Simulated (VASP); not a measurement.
# Al4NiPd3 (P4/mmm) in VASP: single point with PBE

Aim: the single point of Al4NiPd3 with PBE.

Everything below comes from runs of VASP 6.6.1. Logs are shortened: lines on timing, memory, paths and dates and some standing lists are left out, and cuts for length are marked.

## Step 1: The cell of the first run

The structure is tetragonal, space group P4/mmm (No. 123). Conventional cell: a = 6.073 Å, b = 6.073 Å, c = 3.030 Å, α = 90.00°, β = 90.00°, γ = 90.00°. Al (site symmetry m2m) has 2 Ni at 2.56 Å and 6 Pd at 2.63 to 2.70 Å and 6 Al at 2.91 to 3.16 Å within 3.4 Å. Within 3.4 Å of Ni (site symmetry 4/mmm) lie 8 Al at 2.56 Å and 2 Ni at 3.03 Å and 4 Pd at 3.04 Å. Within 3.5 Å of Pd (site symmetry mmm) lie 8 Al at 2.63 Å and 4 Pd at 3.03 to 3.04 Å and 2 Ni at 3.04 Å. Pd (site symmetry 4/mmm) has 8 Al at 2.70 Å and 6 Pd at 3.03 to 3.04 Å within 3.6 Å.

## Step 2: Single point, PBE

Contents of INCAR:

```
SYSTEM = Al4NiPd3
  PREC = Accurate
  ENCUT = 520
  EDIFF = 1E-7
  ISMEAR = 0
  SIGMA = 0.1
  LREAL = .FALSE.
  LASPH = .TRUE.
  NELM = 80
  ALGO = Normal
  ISIF = 2
  LWAVE = .FALSE.
  LCHARG = .FALSE.
  GGA = PE
  NBANDS = 36
```

Contents of KPOINTS:

```
regular mesh
0
G
  4 4 6
  0 0 0
```

Contents of POSCAR:

```
Al4NiPd3
1.0
    6.0732821000      0.0000000000      0.0000000000
    0.0000000000      6.0732821000      0.0000000000
    0.0000000000      0.0000000000      3.0303460000
Al Ni Pd
4 1 3
Direct
    0.2601910000      0.7398090000      0.0000000000
    0.2601910000      0.2601910000      0.0000000000
    0.7398090000      0.7398090000      0.0000000000
    0.7398090000      0.2601910000      0.0000000000
    0.5000000000      0.5000000000      0.5000000000
    0.5000000000      0.0000000000      0.5000000000
    0.0000000000      0.0000000000      0.5000000000
    0.0000000000      0.5000000000      0.5000000000
```

Potentials or basis: VASP PAW PBE potentials, release 64 (Al, Ni, Pd).

The run is started by

```bash
$ cat potpaw_PBE.64/Al/POTCAR potpaw_PBE.64/Ni/POTCAR potpaw_PBE.64/Pd/POTCAR > POTCAR
$ mpirun -np 1 vasp_std > vasp.out
```

OUTCAR:

```text
SYSTEM = Al4NiPd3
   PREC = Accurate
   ENCUT = 520
   EDIFF = 1E-7
   ISMEAR = 0
   LREAL = .FALSE.
   LASPH = .TRUE.
   NELM = 80
   ISIF = 2
   GGA = PE

 ion  position               nearest neighbor table
   1  0.260  0.740  0.000-   5 2.56   5 2.56   8 2.63   6 2.63   6 2.63   8 2.63   7 2.70   7 2.70
                             2 2.91   3 2.91   2 3.16   3 3.16
   2  0.260  0.260  0.000-   5 2.56   5 2.56   8 2.63   6 2.63   6 2.63   8 2.63   7 2.70   7 2.70
                             1 2.91   4 2.91   1 3.16   4 3.16
   3  0.740  0.740  0.000-   5 2.56   5 2.56   8 2.63   6 2.63   6 2.63   8 2.63   7 2.70   7 2.70
                             1 2.91   4 2.91   1 3.16   4 3.16
   4  0.740  0.260  0.000-   5 2.56   5 2.56   8 2.63   6 2.63   6 2.63   8 2.63   7 2.70   7 2.70
                             2 2.91   3 2.91   2 3.16   3 3.16
   5  0.500  0.500  0.500-   1 2.56   2 2.56   3 2.56   4 2.56   1 2.56   2 2.56   3 2.56   4 2.56
                             6 3.04   8 3.04   6 3.04   8 3.04
   6  0.500  0.000  0.500-   1 2.63   2 2.63   3 2.63   4 2.63   1 2.63   2 2.63   3 2.63   4 2.63
                             5 3.04   7 3.04   5 3.04   7 3.04
   7  0.000  0.000  0.500-   1 2.70   2 2.70   3 2.70   4 2.70   1 2.70   2 2.70   3 2.70   4 2.70
                             6 3.04   8 3.04   8 3.04   6 3.04
   8  0.000  0.500  0.500-   1 2.63   2 2.63   3 2.63   4 2.63   1 2.63   2 2.63   3 2.63   4 2.63
                             5 3.04   7 3.04   7 3.04   5 3.04

  LATTYP: Found a simple tetragonal cell.
 ALAT       =     6.0732821000
 C/A-ratio  =     0.4989634847

  Lattice vectors:

 A1 = (   6.0732821000,   0.0000000000,   0.0000000000)
 A2 = (   0.0000000000,   6.0732821000,   0.0000000000)
 A3 = (   0.0000000000,   0.0000000000,   3.0303460000)

Analysis of symmetry for initial positions (statically):
=====================================================================
 Subroutine PRICEL returns:
 Original cell was already a primitive cell.

 Routine SETGRP: Setting up the symmetry group for a
 simple tetragonal supercell.

 Subroutine GETGRP returns: Found 16 space group operations
 (whereof 16 operations were pure point group operations)
 out of a pool of 16 trial point group operations.

The static configuration has the point symmetry D_4h.

Analysis of symmetry for dynamics (positions and initial velocities):
=====================================================================
 Subroutine PRICEL returns:
 Original cell was already a primitive cell.

 Routine SETGRP: Setting up the symmetry group for a
 simple tetragonal supercell.

 Subroutine GETGRP returns: Found 16 space group operations
 (whereof 16 operations were pure point group operations)
 out of a pool of 16 trial point group operations.

The dynamic configuration has the point symmetry D_4h.

 Subroutine INISYM returns: Found 16 space group operations
 (whereof 16 operations are pure point group operations),
 and found     1 'primitive' translations

----------------------------------------------------------------------------------------

                                     Primitive cell

  volume of cell :     111.7736

  direct lattice vectors                    reciprocal lattice vectors
     6.073282100  0.000000000  0.000000000     0.164655615  0.000000000  0.000000000
     0.000000000  6.073282100  0.000000000     0.000000000  0.164655615  0.000000000
     0.000000000  0.000000000  3.030346000     0.000000000  0.000000000  0.329995321

  length of vectors
     6.073282100  6.073282100  3.030346000     0.164655615  0.164655615  0.329995321

  position of ions in fractional coordinates (direct lattice)
     0.260191000  0.739809000  0.000000000
     0.260191000  0.260191000  0.000000000
     0.739809000  0.739809000  0.000000000
     0.739809000  0.260191000  0.000000000
     0.500000000  0.500000000  0.500000000
     0.500000000  0.000000000  0.500000000
     0.000000000  0.000000000  0.500000000
     0.000000000  0.500000000  0.500000000

  ion indices of the primitive-cell ions
   primitive index   ion index
                 1           1
                 2           2
                 3           3
                 4           4
                 5           5
                 6           6
                 7           7
                 8           8

----------------------------------------------------------------------------------------

 KPOINTS: regular mesh

Automatic generation of k-mesh.
 Grid dimensions read from file:
 generate k-points for:    4    4    6

 Generating k-lattice:

  Cartesian coordinates                     Fractional coordinates (reciprocal lattice)
     0.041163904  0.000000000  0.000000000     0.250000000  0.000000000  0.000000000
     0.000000000  0.041163904  0.000000000     0.000000000  0.250000000  0.000000000
     0.000000000  0.000000000  0.054999220     0.000000000  0.000000000  0.166666667

  Length of vectors
     0.041163904  0.041163904  0.054999220

  Shift w.r.t. Gamma in fractional coordinates (k-lattice)
     0.000000000  0.000000000  0.000000000

 Subroutine IBZKPT returns following result:
 ===========================================

 Found     24 irreducible k-points:

 Following reciprocal coordinates:
            Coordinates               Weight
  0.000000  0.000000  0.000000      1.000000
  0.250000  0.000000  0.000000      4.000000
  0.500000  0.000000  0.000000      2.000000
  0.250000  0.250000  0.000000      4.000000
  0.500000  0.250000  0.000000      4.000000
  0.500000  0.500000  0.000000      1.000000
[... 16 lines left out ...]
  0.500000  0.250000  0.500000      4.000000
  0.500000  0.500000  0.500000      1.000000
   k-points           NKPTS =     24   k-points in BZ     NKDIM =     24   number of bands    NBANDS=     36
   number of dos      NEDOS =    301   number of ions     NIONS =      8
   total plane-waves  NPLWV =  55296
   dimension x,y,z NGX =    48 NGY =   48 NGZ =   24
   dimension x,y,z NGXF=    96 NGYF=   96 NGZF=   48
   ions per type =               4   1   3
   NGX,Y,Z   is equivalent  to a cutoff of  13.14, 13.14, 13.17 a.u.
   NGXF,Y,Z  is equivalent  to a cutoff of  26.28, 26.28, 26.33 a.u.
 SYSTEM =  Al4NiPd3
   PREC   = accura    normal or accurate (medium, high low for compatibility)
   ISTART =      0    job   : 0-new  1-cont  2-samecut
   ICHARG =      2    charge: 1-file 2-atom 10-const
   ISPIN  =      1    spin polarized calculation?
   LNONCOLLINEAR =      F non collinear calculations
   LSORBIT =      F    spin-orbit coupling
   LASPH  =      T    aspherical Exc in radial PAW
   ENCUT  =  520.0 eV  38.22 Ry    6.18 a.u.  11.29 11.29  5.63*2*pi/ulx,y,z
   NELM   =     80;   NELMIN=  2; NELMDL= -5     # of ELM steps
   EDIFF  = 0.1E-06   stopping-criterion for ELM
   LREAL  =      F    real-space projection
   EDIFFG = 0.1E-05   stopping-criterion for IOM
   NSW    =      0    number of steps for IOM
   IBRION =     -1    ionic relax: 0-MD 1-quasi-New 2-CG
   NFREE  =      0    steps in history (QN), initial steepest desc. (CG)
   ISIF   =      2    stress and relaxation
   ISYM   =      2    0-nonsym 1-usesym 2-fastsym
   POTIM  = 0.5000    time-step for ionic-motion
   TEBEG  =    0.0;   TEEND  =   0.0 temperature during run
   PSTRESS=    0.0 pullay stress
   NELECT =      52.0000    total number of electrons
   NUPDOWN=      -1.0000    fix difference up-down
   EMIN   =  10.00;   EMAX   =-10.00  energy-range for DOS
   EFERMI =   0.00;   METHOD = LEGACY
   ISMEAR =     0;   SIGMA  =   0.10  broadening in eV -4-tet -1-fermi 0-gaus
   EFERMI_NEDOS =   21; number of points for ismear=-14 and -15
   IALGO  =     38    algorithm
   IMIX   =      4    mixing-type and parameters
     AMIX     =   0.40;   BMIX     =  1.00
     AMIX_MAG =   1.60;   BMIX_MAG =  1.00
  volume/ion in A,a.u.               =      13.97        94.29
  Fermi-wavevector in a.u.,A,eV,Ry     =   1.268517  2.397149 21.893610  1.609135
  Thomas-Fermi vector in A             =   2.401607
   LORBIT       =      0    0 simple, 1 ext, 2 COOP (PROOUT), +10 PAW based schemes
   GGA     = PE    functional components
   LHFCALC =     F    Hartree Fock is set to
   AEXX    =    0.0000 exact exchange contribution
   IVDW    =     0    specifies the selected vdW correction
   LEPSILON=     F    determine dielectric tensor
   LRPA    =     F    only Hartree local field effects (RPA)
 non-spin polarized calculation
 Gauss-broadening in eV      SIGMA  =   0.10
  energy-cutoff  :      520.00
  volume of cell :      111.77
 maximum number of plane-waves:      3034
 NGX is ok and might be reduce to    48
   NGX = 23   NGY = 23   NGZ = 11

 number of electron      51.9999980 magnetization

 Free energy of the ion-electron system (eV)
  ---------------------------------------------------
  ext. energy  EPLUGINS =         0.00000000
  ---------------------------------------------------
  free energy    TOTEN  =       -42.45422060 eV

  energy without entropy =      -42.43241233  energy(sigma->0) =      -42.44331646

 E-fermi :  10.1443     XC(G=0): -11.9519

 val. band max:       10.1299119856   @ k =   0.2500   0.2500   0.3333
 cond. band min:      10.1692092374   @ k =   0.5000   0.0000   0.5000
 fundamental gap:      0.0392972518
 Fermi energy:        10.1442547852

 k-point     1 :       0.0000    0.0000    0.0000
  band No.  band energies     occupation
      1      -0.4040      2.00000
      2       3.2850      2.00000
      3       3.4074      2.00000
      4       3.4406      2.00000
      5       3.4696      2.00000
      6       3.4696      2.00000
[... 28 lines left out ...]
     35      18.4670      0.00000
     36      18.5217      0.00000

 k-point     2 :       0.2500    0.0000    0.0000
  band No.  band energies     occupation
      1      -0.1361      2.00000
      2       1.9018      2.00000
      3       3.2940      2.00000
      4       3.6131      2.00000
      5       3.6637      2.00000
      6       4.7201      2.00000
[... 28 lines left out ...]
     35      17.8082      0.00000
     36      17.8606      0.00000
[... 817 lines left out ...]
     35      15.2112      0.00000
     36      15.6088      0.00000

 k-point    24 :       0.5000    0.5000    0.5000
  band No.  band energies     occupation
      1       3.2930      2.00000
      2       3.6957      2.00000
      3       4.0799      2.00000
      4       4.0799      2.00000
      5       4.8483      2.00000
      6       4.8483      2.00000
[... 28 lines left out ...]
     35      15.6283      0.00000
     36      15.7245      0.00000

------------------------ aborting loop because EDIFF is reached ----------------------------------------

  FORCE on cell =-STRESS in cart. coord.  units (eV):
  Direction    XX          YY          ZZ          XY          YZ          ZX
  --------------------------------------------------------------------------------------
  -------------------------------------------------------------------------------------
  Total        0.2978010      0.2978010     -0.3086903      0.0000000     -0.0000000      0.0000000
  in kB        4.2687192      4.2687192     -4.4248077      0.0000000     -0.0000000      0.0000000
  external PRESSURE =       1.3708769 kB  Pullay stress =       0.0000000 kB

 VOLUME and BASIS-vectors are now :
 -----------------------------------------------------------------------------
  energy-cutoff  :      520.00
  volume of cell :      111.77
      direct lattice vectors                 reciprocal lattice vectors
     6.073282100  0.000000000  0.000000000     0.164655615  0.000000000  0.000000000
     0.000000000  6.073282100  0.000000000     0.000000000  0.164655615  0.000000000
     0.000000000  0.000000000  3.030346000     0.000000000  0.000000000  0.329995321

 POSITION                                       TOTAL-FORCE (eV/Angst)
 -----------------------------------------------------------------------------------
      1.58021      4.49307      0.00000         0.053486     -0.053486     -0.000000
      1.58021      1.58021      0.00000         0.053486      0.053486     -0.000000
      4.49307      4.49307      0.00000        -0.053486     -0.053486      0.000000
      4.49307      1.58021      0.00000        -0.053486      0.053486      0.000000
      3.03664      3.03664      1.51517         0.000000      0.000000      0.000000
      3.03664      0.00000      1.51517         0.000000      0.000000      0.000000
      0.00000      0.00000      1.51517         0.000000      0.000000      0.000000
      0.00000      3.03664      1.51517         0.000000      0.000000      0.000000
 -----------------------------------------------------------------------------------
    total drift:                                0.000000      0.000000     -0.000000

  FREE ENERGIE OF THE ION-ELECTRON SYSTEM (eV)
  ---------------------------------------------------
  free  energy   TOTEN  =       -42.4542205969 eV

  energy  without entropy=      -42.4324123291  energy(sigma->0) =      -42.44331646
```

Wall time 52 s (1 thread of Intel Xeon 6975P-C (Granite Rapids), shared host); peak memory 0.27 GiB.

Results:

- Free energy: -42.4542 eV
- Pressure: 0.1 GPa
- Largest force: 0.076 eV/Å
- Band gap on the k mesh: zero (band 26 reaches 11.90 eV, above the bottom of band 27 at 9.35 eV)

Forces on the atoms (eV/Å):
```
Al   0.053 -0.053  0.000
Al   0.053  0.053  0.000
Al  -0.053 -0.053  0.000
Al  -0.053  0.053  0.000
Ni   0.000  0.000  0.000
Pd   0.000  0.000  0.000
Pd   0.000  0.000  0.000
Pd   0.000  0.000  0.000
```
